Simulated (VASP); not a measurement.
# SiNi2 (P6_3/mmc) in VASP: further runs

SiNi2 is run at these levels: PBEsol, LDA; tasks: single point.

Everything below comes from runs of VASP 6.6.1. Logs are shortened: lines on timing, memory, paths and dates and some standing lists are left out, and cuts for length are marked.

### 1 The cell of the first run

Symmetry: P6_3/mmc, No. 194, hexagonal system. The conventional cell has a = 3.868 Å, b = 3.868 Å, c = 4.917 Å, α = 90.00°, β = 90.00°, γ = 120.00°. Si (site symmetry -6m2) has 11 Ni at 2.23 to 2.55 Å within 3.0 Å. Ni (site symmetry -3m) has 8 Ni at 2.46 to 2.55 Å and 6 Si at 2.55 Å within 3.2 Å. Ni (site symmetry -6m2) has 5 Si at 2.23 to 2.46 Å and 6 Ni at 2.55 Å within 3.0 Å.

### 2 Single point, PBEsol

Input file INCAR:

```
SYSTEM = SiNi2
PREC = Accurate
ENCUT = 520
EDIFF = 1E-6
ISMEAR = 0
SIGMA = 0.1
LREAL = .False.
LASPH = .True.
NELM = 100
ALGO = Fast
ISIF = 2
LWAVE = .False.
LCHARG = .False.
GGA = PS
NBANDS = 33
ISYM = 0
```

Input file KPOINTS:

```
Automatic mesh
0
Gamma
  9 7 10
  0 0 0
```

Input file POSCAR:

```
SiNi2
1.0
    3.8684636528      0.0000000000      0.0000000000
    0.0000000000      4.9169852583      0.0000000000
    1.9342318264      0.0000000000      3.3501877970
Si Ni
2 4
Direct
    0.3333333333      0.2500000000      0.3333333333
    0.6666666667      0.7500000000      0.6666666667
    0.0000000000      0.0000000000      0.0000000000
    0.0000000000      0.5000000000      0.0000000000
    0.3333333333      0.7500000000      0.3333333333
    0.6666666667      0.2500000000      0.6666666667
```

Potentials or basis: VASP PAW PBE potentials, release 64 (Si, Ni).

Command:

```sh
> cat potpaw_PBE.64/Si/POTCAR potpaw_PBE.64/Ni/POTCAR > POTCAR
> mpirun -np 1 vasp_std > vasp.out
```

OUTCAR:

```text
SYSTEM = SiNi2
   PREC = Accurate
   ENCUT = 520
   EDIFF = 1E-6
   ISMEAR = 0
   LREAL = .False.
   LASPH = .True.
   NELM = 100
   ISIF = 2
   GGA = PS
   ISYM = 0

 ion  position               nearest neighbor table
   1  0.333  0.250  0.333-   6 2.23   6 2.23   6 2.23   5 2.46   5 2.46   4 2.55   3 2.55   4 2.55
                             3 2.55   4 2.55   3 2.55
   2  0.667  0.750  0.667-   5 2.23   5 2.23   5 2.23   6 2.46   6 2.46   4 2.55   3 2.55   3 2.55
                             4 2.55   4 2.55   3 2.55
   3  0.000  0.000  0.000-   4 2.46   4 2.46   1 2.55   5 2.55   6 2.55   2 2.55   2 2.55   6 2.55
                             1 2.55   5 2.55   5 2.55   6 2.55   2 2.55   1 2.55
   4  0.000  0.500  0.000-   3 2.46   3 2.46   1 2.55   5 2.55   6 2.55   2 2.55   2 2.55   6 2.55
                             1 2.55   5 2.55   5 2.55   6 2.55   2 2.55   1 2.55
   5  0.333  0.750  0.333-   2 2.23   2 2.23   2 2.23   1 2.46   1 2.46   4 2.55   3 2.55   4 2.55
                             3 2.55   4 2.55   3 2.55
   6  0.667  0.250  0.667-   1 2.23   1 2.23   1 2.23   2 2.46   2 2.46   4 2.55   3 2.55   3 2.55
                             4 2.55   4 2.55   3 2.55

IMPORTANT INFORMATION: All symmetrisations will be switched off!
NOSYMM: (Re-)initialisation of all symmetry stuff for point group C_1.

----------------------------------------------------------------------------------------

                                     Primitive cell

  volume of cell :      63.7245

  direct lattice vectors                    reciprocal lattice vectors
     3.868463653  0.000000000  0.000000000     0.258500555  0.000000000 -0.149245365
     0.000000000  4.916985258  0.000000000     0.000000000  0.203376652  0.000000000
     1.934231826  0.000000000  3.350187797     0.000000000  0.000000000  0.298490730

  length of vectors
     3.868463653  4.916985258  3.868463653     0.298490730  0.203376652  0.298490730

  position of ions in fractional coordinates (direct lattice)
     0.333333333  0.250000000  0.333333333
     0.666666667  0.750000000  0.666666667
     0.000000000  0.000000000  0.000000000
     0.000000000  0.500000000  0.000000000
     0.333333333  0.750000000  0.333333333
     0.666666667  0.250000000  0.666666667

  ion indices of the primitive-cell ions
   primitive index   ion index
                 1           1
                 2           2
                 3           3
                 4           4
                 5           5
                 6           6

----------------------------------------------------------------------------------------

 KPOINTS: Automatic mesh

Automatic generation of k-mesh.
 Grid dimensions read from file:
 generate k-points for:    9    7   10

 Generating k-lattice:

  Cartesian coordinates                     Fractional coordinates (reciprocal lattice)
     0.028722284  0.000000000 -0.016582818     0.111111111  0.000000000  0.000000000
     0.000000000  0.029053807  0.000000000     0.000000000  0.142857143  0.000000000
     0.000000000  0.000000000  0.029849073     0.000000000  0.000000000  0.100000000

  Length of vectors
     0.033165637  0.029053807  0.029849073

  Shift w.r.t. Gamma in fractional coordinates (k-lattice)
     0.000000000  0.000000000  0.000000000

 -----------------------------------------------------------------------------
|                                                                             |
|           W    W    AA    RRRRR   N    N  II  N    N   GGGG   !!!           |
|           W    W   A  A   R    R  NN   N  II  NN   N  G    G  !!!           |
|           W    W  A    A  R    R  N N  N  II  N N  N  G       !!!           |
|           W WW W  AAAAAA  RRRRR   N  N N  II  N  N N  G  GGG   !            |
|           WW  WW  A    A  R   R   N   NN  II  N   NN  G    G                |
|           W    W  A    A  R    R  N    N  II  N    N   GGGG   !!!           |
|                                                                             |
|     Your reciprocal lattice and k-lattice belong to different lattice       |
|     classes:                                                                |
|                                                                             |
|        The reciprocal lattice is hexagonal,                                 |
|        whereas your k-lattice is simple monoclinic.                         |
|                                                                             |
|     Results are often still useful ...                                      |
|                                                                             |
 -----------------------------------------------------------------------------

 WARNING: IBZKPT: internal override: KBLOWUP is changed to .FALSE.
      ... skipping the blow-up phase ...

 Subroutine IBZKPT returns following result:
 ===========================================

 Found    316 irreducible k-points:

 Following reciprocal coordinates:
            Coordinates               Weight
  0.000000  0.000000  0.000000      1.000000
  0.111111  0.000000  0.000000      2.000000
  0.222222  0.000000  0.000000      2.000000
  0.333333  0.000000  0.000000      2.000000
  0.444444  0.000000  0.000000      2.000000
  0.000000  0.142857  0.000000      2.000000
[... 16 lines left out ...]
 -0.111111  0.285714 -0.000000      2.000000
  0.000000  0.428571  0.000000      2.000000
 [... further k-points ...]
   k-points           NKPTS =    316   k-points in BZ     NKDIM =    316   number of bands    NBANDS=     33
   number of dos      NEDOS =    301   number of ions     NIONS =      6
   total plane-waves  NPLWV =  36000
   dimension x,y,z NGX =    30 NGY =   40 NGZ =   30
   dimension x,y,z NGXF=    60 NGYF=   80 NGZF=   60
   ions per type =               2   4
   NGX,Y,Z   is equivalent  to a cutoff of  12.89, 13.52, 12.89 a.u.
   NGXF,Y,Z  is equivalent  to a cutoff of  25.78, 27.05, 25.78 a.u.
 SYSTEM =  SiNi2
   PREC   = accura    normal or accurate (medium, high low for compatibility)
   ISTART =      0    job   : 0-new  1-cont  2-samecut
   ICHARG =      2    charge: 1-file 2-atom 10-const
   ISPIN  =      1    spin polarized calculation?
   LNONCOLLINEAR =      F non collinear calculations
   LSORBIT =      F    spin-orbit coupling
   LASPH  =      T    aspherical Exc in radial PAW
   ENCUT  =  520.0 eV  38.22 Ry    6.18 a.u.   7.19  9.14  7.19*2*pi/ulx,y,z
   NELM   =    100;   NELMIN=  2; NELMDL= -5     # of ELM steps
   EDIFF  = 0.1E-05   stopping-criterion for ELM
   LREAL  =      F    real-space projection
   EDIFFG = 0.1E-04   stopping-criterion for IOM
   NSW    =      0    number of steps for IOM
   IBRION =     -1    ionic relax: 0-MD 1-quasi-New 2-CG
   NFREE  =      0    steps in history (QN), initial steepest desc. (CG)
   ISIF   =      2    stress and relaxation
   ISYM   =      0    0-nonsym 1-usesym 2-fastsym
   POTIM  = 0.5000    time-step for ionic-motion
   TEBEG  =    0.0;   TEEND  =   0.0 temperature during run
   PSTRESS=    0.0 pullay stress
   NELECT =      48.0000    total number of electrons
   NUPDOWN=      -1.0000    fix difference up-down
   EMIN   =  10.00;   EMAX   =-10.00  energy-range for DOS
   EFERMI =   0.00;   METHOD = LEGACY
   ISMEAR =     0;   SIGMA  =   0.10  broadening in eV -4-tet -1-fermi 0-gaus
   EFERMI_NEDOS =   21; number of points for ismear=-14 and -15
   IALGO  =     68    algorithm
   IMIX   =      4    mixing-type and parameters
     AMIX     =   0.40;   BMIX     =  1.00
     AMIX_MAG =   1.60;   BMIX_MAG =  1.00
  volume/ion in A,a.u.               =      10.62        71.67
  Fermi-wavevector in a.u.,A,eV,Ry     =   1.489543  2.814828 30.187769  2.218738
  Thomas-Fermi vector in A             =   2.602438
   LORBIT       =      0    0 simple, 1 ext, 2 COOP (PROOUT), +10 PAW based schemes
   GGA     = PS    functional components
   LHFCALC =     F    Hartree Fock is set to
   AEXX    =    0.0000 exact exchange contribution
   IVDW    =     0    specifies the selected vdW correction
   LEPSILON=     F    determine dielectric tensor
   LRPA    =     F    only Hartree local field effects (RPA)
 non-spin polarized calculation
 RMM-DIIS sequential band-by-band and
 Gauss-broadening in eV      SIGMA  =   0.10
  energy-cutoff  :      520.00
  volume of cell :       63.72
 maximum number of plane-waves:      1732
 NGX is ok and might be reduce to    30

 number of electron      47.9999978 magnetization

 Free energy of the ion-electron system (eV)
  ---------------------------------------------------
  ext. energy  EPLUGINS =         0.00000000
  ---------------------------------------------------
  free energy    TOTEN  =       -39.56381232 eV

  energy without entropy =      -39.54764564  energy(sigma->0) =      -39.55572898

 E-fermi :  11.3988     XC(G=0): -13.2176

 val. band max:       11.3940408395   @ k =   0.3333  -0.4286   0.2000
 cond. band min:      11.4048252968   @ k =  -0.1111   0.0000   0.1000
 fundamental gap:      0.0107844573
 Fermi energy:        11.3987730881

 k-point     1 :       0.0000    0.0000    0.0000
  band No.  band energies     occupation
      1      -1.3972      2.00000
      2       3.1203      2.00000
      3       4.8101      2.00000
      4       6.1971      2.00000
      5       6.1977      2.00000
      6       7.3692      2.00000
[... 25 lines left out ...]
     32      17.0856      0.00000
     33      19.7800      0.00000

 k-point     2 :       0.1111    0.0000    0.0000
  band No.  band energies     occupation
      1      -1.2353      2.00000
      2       3.1462      2.00000
      3       4.9226      2.00000
      4       6.1695      2.00000
      5       6.2816      2.00000
      6       6.9094      2.00000
[... 25 lines left out ...]
     32      18.0010      0.00000
     33      18.8586      0.00000

 k-point     3 :       0.2222    0.0000    0.0000
  band No.  band energies     occupation
      1      -0.7591      2.00000
      2       3.1615      2.00000
      3       5.2458      2.00000
      4       5.8246      2.00000
      5       6.4601      2.00000
      6       6.5256      2.00000
[... 25 lines left out ...]
     32      17.9226      0.00000
     33      18.5540      0.00000

 k-point     4 :       0.3333    0.0000    0.0000
  band No.  band energies     occupation
      1      -0.0025      2.00000
      2       2.9419      2.00000
      3       4.9884      2.00000
      4       5.7289      2.00000
      5       6.5099      2.00000
      6       6.9025      2.00000
[... 25 lines left out ...]
     32      18.0793      0.00000
     33      19.6609      0.00000

 k-point     5 :       0.4444    0.0000    0.0000
  band No.  band energies     occupation
      1       0.9208      2.00000
      2       2.2453      2.00000
      3       4.5036      2.00000
      4       6.2353      2.00000
      5       6.8605      2.00000
      6       7.0157      2.00000
[... 604 lines left out ...]
 k-point    22 :      -0.2222    0.2857   -0.0000
  band No.  band energies     occupation
      1      -0.2771      2.00000
      2       1.9624      2.00000
      3       5.2579      2.00000
      4       6.1428      2.00000
      5       6.6084      2.00000
      6       6.9031      2.00000
[... 25 lines left out ...]
     32      18.0603      0.00000
     33      18.9503      0.00000

 k-point    23 :      -0.1111    0.2857   -0.0000
  band No.  band energies     occupation
      1      -0.7415      2.00000
      2       1.6171      2.00000
      3       5.7828      2.00000
      4       6.3819      2.00000
      5       6.5764      2.00000
      6       6.6845      2.00000
[... 25 lines left out ...]
     32      17.3742      0.00000
     33      17.9911      0.00000

 k-point    24 :       0.0000    0.4286    0.0000
  band No.  band energies     occupation
      1      -0.2940      2.00000
      2       0.5198      2.00000
      3       6.4387      2.00000
      4       6.4392      2.00000
      5       6.6318      2.00000
      6       6.6323      2.00000
[... 25 lines left out ...]
     32      16.2564      0.00000
     33      16.2632      0.00000

 [... further k-points ...]
[... 5 lines left out ...]
  --------------------------------------------------------------------------------------
  -------------------------------------------------------------------------------------
  Total        0.0921318     -0.0287887      0.1071179      0.0000099     -0.0000233      0.0044069
  in kB        2.3164011     -0.7238119      2.6931835      0.0002500     -0.0005851      0.1108005
  external PRESSURE =       1.4285909 kB  Pullay stress =       0.0000000 kB

 VOLUME and BASIS-vectors are now :
 -----------------------------------------------------------------------------
  energy-cutoff  :      520.00
  volume of cell :       63.72
      direct lattice vectors                 reciprocal lattice vectors
     3.868463653  0.000000000  0.000000000     0.258500555  0.000000000 -0.149245365
     0.000000000  4.916985258  0.000000000     0.000000000  0.203376652  0.000000000
     1.934231826  0.000000000  3.350187797     0.000000000  0.000000000  0.298490730

 POSITION                                       TOTAL-FORCE (eV/Angst)
 -----------------------------------------------------------------------------------
      1.93423      1.22925      1.11673         0.001626     -0.000021      0.000982
      3.86846      3.68774      2.23346        -0.001627      0.000021     -0.000982
      0.00000      0.00000      0.00000         0.000000     -0.000034     -0.000001
      0.00000      2.45849      0.00000        -0.000002      0.000036      0.000001
      1.93423      3.68774      1.11673         0.004234      0.000045     -0.002556
      3.86846      1.22925      2.23346        -0.004231     -0.000047      0.002555
 -----------------------------------------------------------------------------------
    total drift:                               -0.000000      0.000002     -0.000001

  FREE ENERGIE OF THE ION-ELECTRON SYSTEM (eV)
  ---------------------------------------------------
  free  energy   TOTEN  =       -39.5638123229 eV

  energy  without entropy=      -39.5476456399  energy(sigma->0) =      -39.55572898
```

Wall time 12 min (1 thread of Intel Xeon 8259CL, shared host); peak memory 0.58 GiB.

Results:

```
Free energy            : -39.5638 eV
Pressure               : 0.1 GPa
Largest force          : 0.005 eV/Å
Band gap on the k mesh : zero (bands 24 and 25 overlap by 3.33 eV)
```

Forces in eV/Å, atoms in the order of the input:
```
Si   0.002  0.000  0.001
Si  -0.002  0.000 -0.001
Ni   0.000  0.000  0.000
Ni   0.000  0.000  0.000
Ni   0.004  0.000 -0.003
Ni  -0.004  0.000  0.003
```

Stress tensor (GPa, compression positive):
```
 0.23  0.00  0.01
 0.00 -0.07  0.00
 0.01  0.00  0.27
```

Caveat: the PAW data sets were made with another functional, which shifts forces and pressure a little. Spin polarisation is off, so any magnetic state and its effect on volume and gap are missing.

[end of part 1 of 2]
